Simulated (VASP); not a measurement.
# Na (Im-3m) in VASP: further runs

Na is run at these levels: PBE; tasks: electric field gradients.

Everything below comes from runs of VASP 6.6.1. Logs are shortened: lines on timing, memory, paths and dates and some standing lists are left out, and cuts for length are marked.

## 1. The cell of the first run

Symmetry: Im-3m, No. 229, cubic system. Conventional cell: a = 4.124 Å, b = 4.124 Å, c = 4.124 Å, α = 90.00°, β = 90.00°, γ = 90.00°. Within 4.7 Å of Na (site symmetry m-3m) lie 14 Na at 3.57 to 4.12 Å.

## 2. Electric field gradients, PBE (volume scaled by 0.95)

INCAR

```
SYSTEM = Na
PREC = Accurate
ENCUT = 520
EDIFF = 1E-8
ISMEAR = -1
SIGMA = 0.08
LREAL = .FALSE.
LASPH = .TRUE.
NELM = 100
ALGO = Normal
ISIF = 2
LWAVE = .FALSE.
LCHARG = .FALSE.
GGA = PE
LEFG = .TRUE.
NBANDS = 10
```

KPOINTS

```
Automatic mesh
0
G
  13 13 13
  0 0 0
```

POSCAR

```
Na
1.0
   -2.0618797838      2.0618797838      2.0618797838
    2.0618797838     -2.0618797838      2.0618797838
    2.0618797838      2.0618797838     -2.0618797838
Na
1
Direct
    0.0000000000      0.0000000000      0.0000000000
```

Potentials or basis: VASP PAW PBE potentials, release 64 (Na_pv).

On the command line:

```sh
$ cat potpaw_PBE.64/Na_pv/POTCAR > POTCAR
$ mpirun -np 1 vasp_std > vasp.out
```

OUTCAR:

```text
SYSTEM = Na
   PREC = Accurate
   ENCUT = 520
   EDIFF = 1E-8
   ISMEAR = -1
   LREAL = .FALSE.
   LASPH = .TRUE.
   NELM = 100
   ISIF = 2
   GGA = PE

 ion  position               nearest neighbor table
   1  0.000  0.000  0.000-

  LATTYP: Found a body centered cubic cell.
 ALAT       =     4.1237595676

  Lattice vectors:

 A1 = (  -2.0618797838,   2.0618797838,   2.0618797838)
 A2 = (   2.0618797838,  -2.0618797838,   2.0618797838)
 A3 = (   2.0618797838,   2.0618797838,  -2.0618797838)

Analysis of symmetry for initial positions (statically):
=====================================================================
 Subroutine PRICEL returns:
 Original cell was already a primitive cell.

 Routine SETGRP: Setting up the symmetry group for a
 body centered cubic supercell.

 Subroutine GETGRP returns: Found 48 space group operations
 (whereof 48 operations were pure point group operations)
 out of a pool of 48 trial point group operations.

The static configuration has the point symmetry O_h .

Analysis of symmetry for dynamics (positions and initial velocities):
=====================================================================
 Subroutine PRICEL returns:
 Original cell was already a primitive cell.

 Routine SETGRP: Setting up the symmetry group for a
 body centered cubic supercell.

 Subroutine GETGRP returns: Found 48 space group operations
 (whereof 48 operations were pure point group operations)
 out of a pool of 48 trial point group operations.

The dynamic configuration has the point symmetry O_h .

 Subroutine INISYM returns: Found 48 space group operations
 (whereof 48 operations are pure point group operations),
 and found     1 'primitive' translations

----------------------------------------------------------------------------------------

                                     Primitive cell

  volume of cell :      35.0631

  direct lattice vectors                    reciprocal lattice vectors
    -2.061879784  2.061879784  2.061879784     0.000000000  0.242497164  0.242497164
     2.061879784 -2.061879784  2.061879784     0.242497164  0.000000000  0.242497164
     2.061879784  2.061879784 -2.061879784     0.242497164  0.242497164  0.000000000

  length of vectors
     3.571280545  3.571280545  3.571280545     0.342942778  0.342942778  0.342942778

[... 121 lines left out ...]
  free energy    TOTEN  =        -1.31274135 eV

  energy without entropy =       -1.30241711  energy(sigma->0) =       -1.30757923

 E-fermi :   0.5201     XC(G=0):  -6.6491

 val. band max:        0.4543148170   @ k =  -0.3077   0.3077   0.3077
 cond. band min:       0.5505734862   @ k =  -0.3846   0.4615   0.0769
 fundamental gap:      0.0962586692
 Fermi energy:         0.5200537186

 k-point     1 :       0.0000    0.0000    0.0000
  band No.  band energies     occupation
      1     -24.3663      2.00000
      2     -24.3663      2.00000
      3     -24.3663      2.00000
      4      -2.9032      2.00000
      5      12.5931      0.00000
      6      12.5931      0.00000
      7      12.5931      0.00000
      8      13.6255      0.00000
      9      13.6255      0.00000
     10      14.2068      0.00000
[... 287 lines left out ...]
 k-point    24 :       0.2308    0.0769    0.0769
  band No.  band energies     occupation
      1     -24.3970      2.00000
      2     -24.3758      2.00000
      3     -24.3684      2.00000
      4      -0.9867      2.00000
      5       5.5140      0.00000
      6       7.6911      0.00000
      7       8.9232      0.00000
      8      12.9265      0.00000
      9      13.6483      0.00000
     10      15.9813      0.00000

 [... further k-points ...]

------------------------ aborting loop because EDIFF is reached ----------------------------------------

  FORCE on cell =-STRESS in cart. coord.  units (eV):
  Direction    XX          YY          ZZ          XY          YZ          ZX
  --------------------------------------------------------------------------------------
  -------------------------------------------------------------------------------------
  Total        0.1006329      0.1006329      0.1006329     -0.0000000     -0.0000000     -0.0000000
  in kB        4.5983353      4.5983353      4.5983353     -0.0000000     -0.0000000     -0.0000000
  external PRESSURE =       4.5983353 kB  Pullay stress =       0.0000000 kB

 VOLUME and BASIS-vectors are now :
 -----------------------------------------------------------------------------
  energy-cutoff  :      520.00
  volume of cell :       35.06
      direct lattice vectors                 reciprocal lattice vectors
    -2.061879784  2.061879784  2.061879784     0.000000000  0.242497164  0.242497164
     2.061879784 -2.061879784  2.061879784     0.242497164  0.000000000  0.242497164
     2.061879784  2.061879784 -2.061879784     0.242497164  0.242497164  0.000000000

 POSITION                                       TOTAL-FORCE (eV/Angst)
 -----------------------------------------------------------------------------------
      0.00000      0.00000      0.00000        -0.000000     -0.000000     -0.000000
 -----------------------------------------------------------------------------------
    total drift:                               -0.000000     -0.000000     -0.000000

  FREE ENERGIE OF THE ION-ELECTRON SYSTEM (eV)
  ---------------------------------------------------
  free  energy   TOTEN  =        -1.3127413471 eV

  energy  without entropy=       -1.3024171054  energy(sigma->0) =       -1.30757923

 Electric field gradients (V/A^2)
---------------------------------------------------------------------
 ion       V_xx      V_yy      V_zz      V_xy      V_xz      V_yz
---------------------------------------------------------------------
   1      -0.000     0.000     0.000    -0.005    -0.005    -0.005
---------------------------------------------------------------------

 Electric field gradients after diagonalization (V/A^2)
 (convention: |V_zz| > |V_xx| > |V_yy|)
----------------------------------------------------------------------
 ion       V_xx      V_yy      V_zz     asymmetry (V_yy - V_xx)/ V_zz
----------------------------------------------------------------------
   1       0.005     0.005    -0.009       0.000
----------------------------------------------------------------------

           NMR quadrupolar parameters

 Cq : quadrupolar parameter    Cq=e*Q*V_zz/h
 eta: asymmetry parameters     (V_yy - V_xx)/ V_zz
 Q  : nuclear electric quadrupole moment in mb (millibarn)
----------------------------------------------------------------------
 ion       Cq(MHz)       eta       Q (mb)
----------------------------------------------------------------------
   1      -0.000       0.000       1.000
----------------------------------------------------------------------
```

OSZICAR:

```text
N       E                     dE             d eps       ncg     rms          rms(c)
DAV:   1     0.282339894264E+02    0.28234E+02   -0.38060E+03  1680   0.591E+02
DAV:   2    -0.677716162980E+00   -0.28912E+02   -0.28703E+02  1720   0.148E+02
DAV:   3    -0.130886118497E+01   -0.63115E+00   -0.63059E+00  2062   0.237E+01
DAV:   4    -0.131356790284E+01   -0.47067E-02   -0.47062E-02  1986   0.198E+00
DAV:   5    -0.131362935065E+01   -0.61448E-04   -0.61447E-04  1932   0.227E-01    0.210E-01
DAV:   6    -0.131310855610E+01    0.52079E-03   -0.49253E-04  1960   0.264E-01    0.140E-01
DAV:   7    -0.131274745652E+01    0.36110E-03   -0.98590E-04  1896   0.315E-01    0.163E-02
DAV:   8    -0.131274136863E+01    0.60879E-05   -0.43625E-05  2106   0.109E-01    0.217E-03
DAV:   9    -0.131274146293E+01   -0.94295E-07   -0.21537E-07  1952   0.453E-03    0.982E-04
DAV:  10    -0.131274133210E+01    0.13083E-06   -0.62360E-08  1928   0.297E-03    0.104E-04
DAV:  11    -0.131274134439E+01   -0.12294E-07   -0.11989E-09  1100   0.294E-04    0.202E-05
DAV:  12    -0.131274134705E+01   -0.26643E-08   -0.23571E-10   992   0.200E-04
   1 F= -.13127413E+01 E0= -.13075792E+01  d E =-.103242E-01
```

stdout:

```text
POSCAR found type information on POSCAR Na
 POSCAR found :  1 types and       1 ions
 scaLAPACK will be used
 LDA part: xc-table for (Slater+PW92), standard interpolation
 POSCAR, INCAR and KPOINTS ok, starting setup
 FFT: planning ... GRIDC
 FFT: planning ... GRID_SOFT
 FFT: planning ... GRID
 WAVECAR not read
 entering main loop
ion   1
```

Wall time 8.8 s (1 thread of Intel Xeon 6975P-C (Granite Rapids), shared host); peak memory 0.16 GiB.

What came out:

* Free energy: -1.3127 eV
* Pressure: 0.5 GPa

Caveat: without QUAD_EFG the Cq values of the log hold for a quadrupole moment of 1 mb, not for the nuclei.

## 3. Electric field gradients, PBE (volume scaled by 0.95)

INCAR

```
PREC = Accurate
ENCUT = 520
EDIFF = 1E-8
ISMEAR = -1
SIGMA = 0.08
LREAL = F
LASPH = T
NELM = 60
ALGO = Normal
ISIF = 2
LWAVE = F
LCHARG = F
GGA = PE
LEFG = T
NBANDS = 10
```

KPOINTS

```
Automatic mesh
0
Gamma
  13 13 13
```

POSCAR is that of step 2.

Potentials or basis: VASP PAW PBE potentials, release 64 (Na_pv).

On the command line:

```sh
$ cat potpaw_PBE.64/Na_pv/POTCAR > POTCAR
$ mpirun -np 1 vasp_std > vasp.out
```

OUTCAR:

```text
PREC = Accurate
   ENCUT = 520
   EDIFF = 1E-8
   ISMEAR = -1
   LREAL = F
   LASPH = T
   NELM = 60
   ISIF = 2
   GGA = PE

 ion  position               nearest neighbor table
   1  0.000  0.000  0.000-

  LATTYP: Found a body centered cubic cell.
 ALAT       =     4.1237595676

  Lattice vectors:

 A1 = (  -2.0618797838,   2.0618797838,   2.0618797838)
 A2 = (   2.0618797838,  -2.0618797838,   2.0618797838)
 A3 = (   2.0618797838,   2.0618797838,  -2.0618797838)

Analysis of symmetry for initial positions (statically):
=====================================================================
 Subroutine PRICEL returns:
 Original cell was already a primitive cell.

 Routine SETGRP: Setting up the symmetry group for a
 body centered cubic supercell.

 Subroutine GETGRP returns: Found 48 space group operations
 (whereof 48 operations were pure point group operations)
 out of a pool of 48 trial point group operations.

The static configuration has the point symmetry O_h .

Analysis of symmetry for dynamics (positions and initial velocities):
=====================================================================
 Subroutine PRICEL returns:
 Original cell was already a primitive cell.

 Routine SETGRP: Setting up the symmetry group for a
 body centered cubic supercell.

 Subroutine GETGRP returns: Found 48 space group operations
 (whereof 48 operations were pure point group operations)
 out of a pool of 48 trial point group operations.

The dynamic configuration has the point symmetry O_h .

 Subroutine INISYM returns: Found 48 space group operations
 (whereof 48 operations are pure point group operations),
 and found     1 'primitive' translations

----------------------------------------------------------------------------------------

                                     Primitive cell

  volume of cell :      35.0631

  direct lattice vectors                    reciprocal lattice vectors
    -2.061879784  2.061879784  2.061879784     0.000000000  0.242497164  0.242497164
     2.061879784 -2.061879784  2.061879784     0.242497164  0.000000000  0.242497164
     2.061879784  2.061879784 -2.061879784     0.242497164  0.242497164  0.000000000

  length of vectors
     3.571280545  3.571280545  3.571280545     0.342942778  0.342942778  0.342942778

  position of ions in fractional coordinates (direct lattice)
     0.000000000  0.000000000  0.000000000

  ion indices of the primitive-cell ions
   primitive index   ion index
                 1           1

----------------------------------------------------------------------------------------

 KPOINTS: Automatic mesh

Automatic generation of k-mesh.
[... 70 lines left out ...]
   IBRION =     -1    ionic relax: 0-MD 1-quasi-New 2-CG
   NFREE  =      0    steps in history (QN), initial steepest desc. (CG)
   ISIF   =      2    stress and relaxation
   ISYM   =      2    0-nonsym 1-usesym 2-fastsym
   POTIM  = 0.5000    time-step for ionic-motion
   TEBEG  =    0.0;   TEEND  =   0.0 temperature during run
   PSTRESS=    0.0 pullay stress
   NELECT =       7.0000    total number of electrons
   NUPDOWN=      -1.0000    fix difference up-down
   EMIN   =  10.00;   EMAX   =-10.00  energy-range for DOS
   EFERMI =   0.00;   METHOD = LEGACY
   ISMEAR =    -1;   SIGMA  =   0.08  broadening in eV -4-tet -1-fermi 0-gaus
   EFERMI_NEDOS =   21; number of points for ismear=-14 and -15
   IALGO  =     38    algorithm
   IMIX   =      4    mixing-type and parameters
     AMIX     =   0.40;   BMIX     =  1.00
     AMIX_MAG =   1.60;   BMIX_MAG =  1.00
  volume/ion in A,a.u.               =      35.06       236.62
  Fermi-wavevector in a.u.,A,eV,Ry     =   0.956807  1.808102 12.455847  0.915479
  Thomas-Fermi vector in A             =   2.085768
   LORBIT       =      0    0 simple, 1 ext, 2 COOP (PROOUT), +10 PAW based schemes
   GGA     = PE    functional components
   LHFCALC =     F    Hartree Fock is set to
   AEXX    =    0.0000 exact exchange contribution
   IVDW    =     0    specifies the selected vdW correction
   LEPSILON=     F    determine dielectric tensor
   LRPA    =     F    only Hartree local field effects (RPA)
 non-spin polarized calculation
  energy-cutoff  :      520.00
  volume of cell :       35.06
 maximum number of plane-waves:       959
   NGX = 13   NGY = 13   NGZ = 13

 number of electron       6.9999987 magnetization

 Free energy of the ion-electron system (eV)
  ---------------------------------------------------
  ext. energy  EPLUGINS =         0.00000000
  ---------------------------------------------------
  free energy    TOTEN  =        -1.31274135 eV

  energy without entropy =       -1.30241711  energy(sigma->0) =       -1.30757923

 E-fermi :   0.5201     XC(G=0):  -6.6491

 val. band max:        0.4543148170   @ k =  -0.3077   0.3077   0.3077
 cond. band min:       0.5505734862   @ k =  -0.3846   0.4615   0.0769
 fundamental gap:      0.0962586692
 Fermi energy:         0.5200537186

 k-point     1 :       0.0000    0.0000    0.0000
  band No.  band energies     occupation
      1     -24.3663      2.00000
      2     -24.3663      2.00000
      3     -24.3663      2.00000
      4      -2.9032      2.00000
      5      12.5931      0.00000
      6      12.5931      0.00000
      7      12.5931      0.00000
      8      13.6255      0.00000
      9      13.6255      0.00000
     10      14.2068      0.00000
[... 287 lines left out ...]
 k-point    24 :       0.2308    0.0769    0.0769
  band No.  band energies     occupation
      1     -24.3970      2.00000
      2     -24.3758      2.00000
      3     -24.3684      2.00000
      4      -0.9867      2.00000
      5       5.5140      0.00000
      6       7.6911      0.00000
      7       8.9232      0.00000
      8      12.9265      0.00000
      9      13.6483      0.00000
     10      15.9813      0.00000

 [... further k-points ...]

------------------------ aborting loop because EDIFF is reached ----------------------------------------

  FORCE on cell =-STRESS in cart. coord.  units (eV):
  Direction    XX          YY          ZZ          XY          YZ          ZX
  --------------------------------------------------------------------------------------
  -------------------------------------------------------------------------------------
  Total        0.1006329      0.1006329      0.1006329     -0.0000000     -0.0000000     -0.0000000
  in kB        4.5983353      4.5983353      4.5983353     -0.0000000     -0.0000000     -0.0000000
  external PRESSURE =       4.5983353 kB  Pullay stress =       0.0000000 kB

 VOLUME and BASIS-vectors are now :
 -----------------------------------------------------------------------------
  energy-cutoff  :      520.00
  volume of cell :       35.06
      direct lattice vectors                 reciprocal lattice vectors
    -2.061879784  2.061879784  2.061879784     0.000000000  0.242497164  0.242497164
     2.061879784 -2.061879784  2.061879784     0.242497164  0.000000000  0.242497164
     2.061879784  2.061879784 -2.061879784     0.242497164  0.242497164  0.000000000

 POSITION                                       TOTAL-FORCE (eV/Angst)
 -----------------------------------------------------------------------------------
      0.00000      0.00000      0.00000        -0.000000     -0.000000     -0.000000
 -----------------------------------------------------------------------------------
    total drift:                               -0.000000     -0.000000     -0.000000

  FREE ENERGIE OF THE ION-ELECTRON SYSTEM (eV)
  ---------------------------------------------------
  free  energy   TOTEN  =        -1.3127413471 eV

  energy  without entropy=       -1.3024171054  energy(sigma->0) =       -1.30757923

 Electric field gradients (V/A^2)
---------------------------------------------------------------------
 ion       V_xx      V_yy      V_zz      V_xy      V_xz      V_yz
---------------------------------------------------------------------
   1      -0.000     0.000     0.000    -0.005    -0.005    -0.005
---------------------------------------------------------------------

 Electric field gradients after diagonalization (V/A^2)
 (convention: |V_zz| > |V_xx| > |V_yy|)
----------------------------------------------------------------------
 ion       V_xx      V_yy      V_zz     asymmetry (V_yy - V_xx)/ V_zz
----------------------------------------------------------------------
   1       0.005     0.005    -0.009       0.000
----------------------------------------------------------------------

           NMR quadrupolar parameters

 Cq : quadrupolar parameter    Cq=e*Q*V_zz/h
 eta: asymmetry parameters     (V_yy - V_xx)/ V_zz
 Q  : nuclear electric quadrupole moment in mb (millibarn)
----------------------------------------------------------------------
 ion       Cq(MHz)       eta       Q (mb)
----------------------------------------------------------------------
   1      -0.000       0.000       1.000
----------------------------------------------------------------------
```

OSZICAR:

```text
N       E                     dE             d eps       ncg     rms          rms(c)
DAV:   1     0.282339894264E+02    0.28234E+02   -0.38060E+03  1680   0.591E+02
DAV:   2    -0.677716162980E+00   -0.28912E+02   -0.28703E+02  1720   0.148E+02
DAV:   3    -0.130886118497E+01   -0.63115E+00   -0.63059E+00  2062   0.237E+01
DAV:   4    -0.131356790284E+01   -0.47067E-02   -0.47062E-02  1986   0.198E+00
DAV:   5    -0.131362935065E+01   -0.61448E-04   -0.61447E-04  1932   0.227E-01    0.210E-01
DAV:   6    -0.131310855610E+01    0.52079E-03   -0.49253E-04  1960   0.264E-01    0.140E-01
DAV:   7    -0.131274745652E+01    0.36110E-03   -0.98590E-04  1896   0.315E-01    0.163E-02
DAV:   8    -0.131274136863E+01    0.60879E-05   -0.43625E-05  2106   0.109E-01    0.217E-03
DAV:   9    -0.131274146293E+01   -0.94295E-07   -0.21537E-07  1952   0.453E-03    0.982E-04
DAV:  10    -0.131274133210E+01    0.13083E-06   -0.62360E-08  1928   0.297E-03    0.104E-04
DAV:  11    -0.131274134439E+01   -0.12294E-07   -0.11989E-09  1100   0.294E-04    0.202E-05
DAV:  12    -0.131274134705E+01   -0.26643E-08   -0.23571E-10   992   0.200E-04
   1 F= -.13127413E+01 E0= -.13075792E+01  d E =-.103242E-01
```

It took 8.9 s on 1 thread of Intel Xeon 6975P-C (Granite Rapids), shared host; peak memory 0.16 GiB.

What came out:

- Free energy: -1.3127 eV
- Pressure: 0.5 GPa

Caveat: without QUAD_EFG the Cq values of the log hold for a quadrupole moment of 1 mb, not for the nuclei.
